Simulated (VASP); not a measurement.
# SrTe2Pb (P4/nmm) in VASP: single point with PBE

Aim: the single point of SrTe2Pb with PBE.

Everything below comes from runs of VASP 6.6.1. Logs are shortened: lines on timing, memory, paths and dates and some standing lists are left out, and cuts for length are marked.

## 1. The cell of the first run

Symmetry: P4/nmm, No. 129, tetragonal system. The conventional cell has a = 4.751 Å, b = 4.751 Å, c = 13.176 Å, α = 90.00°, β = 90.00°, γ = 90.00°. Pb (site symmetry 4mm) has 6 Te at 3.26 to 3.36 Å within 4.3 Å. Te (site symmetry 4mm) has 5 Pb at 3.26 to 3.36 Å and 1 Sr at 3.30 Å within 4.3 Å. Te (site symmetry 4mm) has 1 Pb at 3.28 Å and 5 Sr at 3.34 to 3.36 Å within 4.3 Å. Within 4.3 Å of Sr (site symmetry 4mm) lie 6 Te at 3.30 to 3.36 Å.

## 2. Single point, PBE

INCAR reads:

```
SYSTEM = SrTe2Pb
ALGO = Normal
EDIFF = 1E-6
ENCUT = 400
GGA = PE
GGA_COMPAT = .False.
ISIF = 2
ISMEAR = 0
LASPH = .True.
LCHARG = .True.
LELF = .True.
LREAL = .False.
LVHAR = .True.
LWAVE = .False.
NBANDS = 46
NELM = 120
PREC = Accurate
SIGMA = 0.03
```

KPOINTS reads:

```
k-points
0
Gamma
  6 6 2
  0 0 0
```

POSCAR reads:

```
SrTe2Pb
1.0
    4.7512552195      0.0000000000      0.0000000000
    0.0000000000      4.7512552195      0.0000000000
    0.0000000000      0.0000000000     13.1756951485
Pb Te Sr
2 4 2
Direct
    0.0000000000      0.0000000000     -0.0004622981
    0.5000000000      0.5000000000      0.2498647280
    0.5000000000      0.5000000000      0.0024770507
    0.0000000000      0.0000000000      0.2469253792
    0.5000000000      0.5000000000      0.4985940361
    0.0000000000      0.0000000000      0.7508083938
    0.0000000000      0.0000000000      0.4975161925
    0.5000000000      0.5000000000      0.7518862373
```

Potentials or basis: VASP PAW PBE potentials, release 64 (Pb_d, Te, Sr_sv).

Started as:

```
$ cat potpaw_PBE.64/Pb_d/POTCAR potpaw_PBE.64/Te/POTCAR potpaw_PBE.64/Sr_sv/POTCAR > POTCAR
$ mpirun -np 1 vasp_std > vasp.out
```

OUTCAR:

```text
SYSTEM = SrTe2Pb
   EDIFF = 1E-6
   ENCUT = 400
   GGA = PE
   ISIF = 2
   ISMEAR = 0
   LASPH = .True.
   LREAL = .False.
   NELM = 120
   PREC = Accurate

 ion  position               nearest neighbor table
   1  0.000  0.000  1.000-   4 3.26   6 3.28   3 3.36   3 3.36   3 3.36   3 3.36
   2  0.500  0.500  0.250-   3 3.26   5 3.28   4 3.36   4 3.36   4 3.36   4 3.36
   3  0.500  0.500  0.002-   2 3.26   8 3.30   1 3.36   1 3.36   1 3.36   1 3.36
   4  0.000  0.000  0.247-   1 3.26   7 3.30   2 3.36   2 3.36   2 3.36   2 3.36
   5  0.500  0.500  0.499-   2 3.28   8 3.34   7 3.36   7 3.36   7 3.36   7 3.36
   6  0.000  0.000  0.751-   1 3.28   7 3.34   8 3.36   8 3.36   8 3.36   8 3.36
   7  0.000  0.000  0.498-   4 3.30   6 3.34   5 3.36   5 3.36   5 3.36   5 3.36   8 4.75   8 4.75
                             8 4.75   8 4.75
   8  0.500  0.500  0.752-   3 3.30   5 3.34   6 3.36   6 3.36   6 3.36   6 3.36   7 4.75   7 4.75
                             7 4.75   7 4.75

  LATTYP: Found a simple tetragonal cell.
 ALAT       =     4.7512552195
 C/A-ratio  =     2.7730977478

  Lattice vectors:

 A1 = (   4.7512552195,   0.0000000000,   0.0000000000)
 A2 = (   0.0000000000,   4.7512552195,   0.0000000000)
 A3 = (   0.0000000000,   0.0000000000,  13.1756951485)

Analysis of symmetry for initial positions (statically):
=====================================================================
 Subroutine PRICEL returns:
 Original cell was already a primitive cell.

 Routine SETGRP: Setting up the symmetry group for a
 simple tetragonal supercell.

 Subroutine GETGRP returns: Found 16 space group operations
 (whereof  8 operations were pure point group operations)
 out of a pool of 16 trial point group operations.

The static configuration has the point symmetry C_4v.
 The point group associated with its full space group is D_4h.

Analysis of symmetry for dynamics (positions and initial velocities):
=====================================================================
 Subroutine PRICEL returns:
 Original cell was already a primitive cell.

 Routine SETGRP: Setting up the symmetry group for a
 simple tetragonal supercell.

 Subroutine GETGRP returns: Found 16 space group operations
 (whereof  8 operations were pure point group operations)
 out of a pool of 16 trial point group operations.

The dynamic configuration has the point symmetry C_4v.
 The point group associated with its full space group is D_4h.

 Subroutine INISYM returns: Found 16 space group operations
 (whereof  8 operations are pure point group operations),
 and found     1 'primitive' translations

[... 107 lines left out ...]
   ISIF   =      2    stress and relaxation
   ISYM   =      2    0-nonsym 1-usesym 2-fastsym
   POTIM  = 0.5000    time-step for ionic-motion
   TEBEG  =    0.0;   TEEND  =   0.0 temperature during run
   PSTRESS=    0.0 pullay stress
   NELECT =      72.0000    total number of electrons
   NUPDOWN=      -1.0000    fix difference up-down
   EMIN   =  10.00;   EMAX   =-10.00  energy-range for DOS
   EFERMI =   0.00;   METHOD = LEGACY
   ISMEAR =     0;   SIGMA  =   0.03  broadening in eV -4-tet -1-fermi 0-gaus
   EFERMI_NEDOS =   21; number of points for ismear=-14 and -15
   IALGO  =     38    algorithm
   IMIX   =      4    mixing-type and parameters
     AMIX     =   0.40;   BMIX     =  1.00
     AMIX_MAG =   1.60;   BMIX_MAG =  1.00
  volume/ion in A,a.u.               =      37.18       250.90
  Fermi-wavevector in a.u.,A,eV,Ry     =   1.020287  1.928062 14.163461  1.040985
  Thomas-Fermi vector in A             =   2.153848
   LORBIT       =      0    0 simple, 1 ext, 2 COOP (PROOUT), +10 PAW based schemes
   GGA     = PE    functional components
   LHFCALC =     F    Hartree Fock is set to
   AEXX    =    0.0000 exact exchange contribution
   IVDW    =     0    specifies the selected vdW correction
   LEPSILON=     F    determine dielectric tensor
   LRPA    =     F    only Hartree local field effects (RPA)
 non-spin polarized calculation
 Gauss-broadening in eV      SIGMA  =   0.03
  energy-cutoff  :      400.00
  volume of cell :      297.43
 maximum number of plane-waves:      5428
 NGX is ok and might be reduce to    32
   NGX = 15   NGY = 15   NGZ = 43

 number of electron      71.9999993 magnetization

 Free energy of the ion-electron system (eV)
  ---------------------------------------------------
  ext. energy  EPLUGINS =         0.00000000
  ---------------------------------------------------
  free energy    TOTEN  =       -31.46341903 eV

  energy without entropy =      -31.46341903  energy(sigma->0) =      -31.46341903

 E-fermi :   3.7434     XC(G=0):  -8.6779

 val. band max:        3.5389063264   @ k =   0.0000   0.0000   0.5000
 cond. band min:       4.9881396415   @ k =   0.5000   0.0000   0.0000
 fundamental gap:      1.4492333151
 Fermi energy:         3.7434147046

 k-point     1 :       0.0000    0.0000    0.0000
  band No.  band energies     occupation
      1     -31.2222      2.00000
      2     -31.2196      2.00000
      3     -13.2799      2.00000
      4     -13.2407      2.00000
      5     -13.2321      2.00000
      6     -13.2321      2.00000
[... 969 lines left out ...]
     45       8.8681      0.00000
     46       8.8801      0.00000

------------------------ aborting loop because EDIFF is reached ----------------------------------------

  FORCE on cell =-STRESS in cart. coord.  units (eV):
  Direction    XX          YY          ZZ          XY          YZ          ZX
  --------------------------------------------------------------------------------------
  -------------------------------------------------------------------------------------
  Total       -1.8052993     -1.8052993      1.8835834      0.0000000      0.0000000      0.0000000
  in kB       -9.7245505     -9.7245505     10.1462413      0.0000000      0.0000000      0.0000000
  external PRESSURE =      -3.1009532 kB  Pullay stress =       0.0000000 kB

 VOLUME and BASIS-vectors are now :
 -----------------------------------------------------------------------------
  energy-cutoff  :      400.00
  volume of cell :      297.43
      direct lattice vectors                 reciprocal lattice vectors
     4.751255219  0.000000000  0.000000000     0.210470697  0.000000000  0.000000000
     0.000000000  4.751255219  0.000000000     0.000000000  0.210470697  0.000000000
     0.000000000  0.000000000 13.175695148     0.000000000  0.000000000  0.075897324

 POSITION                                       TOTAL-FORCE (eV/Angst)
 -----------------------------------------------------------------------------------
      0.00000      0.00000     13.16960         0.000000     -0.000000      0.010490
      2.37563      2.37563      3.29214         0.000000      0.000000     -0.010490
      2.37563      2.37563      0.03264         0.000000      0.000000      0.011043
      0.00000      0.00000      3.25341         0.000000     -0.000000     -0.011043
      2.37563      2.37563      6.56932         0.000000     -0.000000     -0.005907
      0.00000      0.00000      9.89242         0.000000      0.000000      0.005907
      0.00000      0.00000      6.55512         0.000000      0.000000      0.006221
      2.37563      2.37563      9.90662         0.000000     -0.000000     -0.006221
 -----------------------------------------------------------------------------------
    total drift:                                0.000000     -0.000000     -0.000030

  FREE ENERGIE OF THE ION-ELECTRON SYSTEM (eV)
  ---------------------------------------------------
  free  energy   TOTEN  =       -31.4634190254 eV

  energy  without entropy=      -31.4634190254  energy(sigma->0) =      -31.46341903
```

It took 3.2 min on 1 thread of Intel Xeon (Emerald Rapids), shared host; peak memory 0.4 GiB.

What came out:

| Item | Value |
| --- | --- |
| Free energy | -31.4634 eV |
| Pressure | -0.3 GPa |
| Largest force | 0.011 eV/Å |
| Band gap on the k mesh | 1.45 eV (least direct gap 1.58 eV) |

Forces on the atoms (eV/Å):
```
Pb   0.000  0.000  0.010
Pb   0.000  0.000 -0.010
Te   0.000  0.000  0.011
Te   0.000  0.000 -0.011
Te   0.000  0.000 -0.006
Te   0.000  0.000  0.006
Sr   0.000  0.000  0.006
Sr   0.000  0.000 -0.006
```

Stress tensor (GPa, compression positive):
```
-0.97  0.00  0.00
 0.00 -0.97  0.00
 0.00  0.00  1.01
```

Levels at points of the mesh, in eV from the valence-band top:
```tsv
k point	band 32	band 33	band 34	band 35	band 36	band 37	band 38	band 39	band 40	band 41
(0.00, 0.00, 0.00)	-0.61	-0.61	-0.47	-0.16	-0.16	1.98	2.70	3.26	3.31	3.86
(0.50, 0.00, 0.00)	-0.78	-0.49	-0.49	-0.15	-0.15	1.45	1.45	1.85	1.85	3.03
(0.50, 0.50, 0.00)	-1.62	-0.99	-0.99	-0.82	-0.82	2.37	2.37	3.63	3.63	4.27
(0.00, 0.00, 0.50)	-0.55	-0.55	-0.22	-0.22	0.00	1.98	2.38	2.68	3.24	3.50
(0.50, 0.00, 0.50)	-0.71	-0.48	-0.48	-0.11	-0.11	1.47	1.47	1.84	1.84	2.68
(0.50, 0.50, 0.50)	-1.64	-1.08	-1.08	-0.33	-0.33	2.62	2.62	2.90	2.90	3.81
```

Caveat: spin-orbit coupling is left out, which moves the levels of the heavy elements.
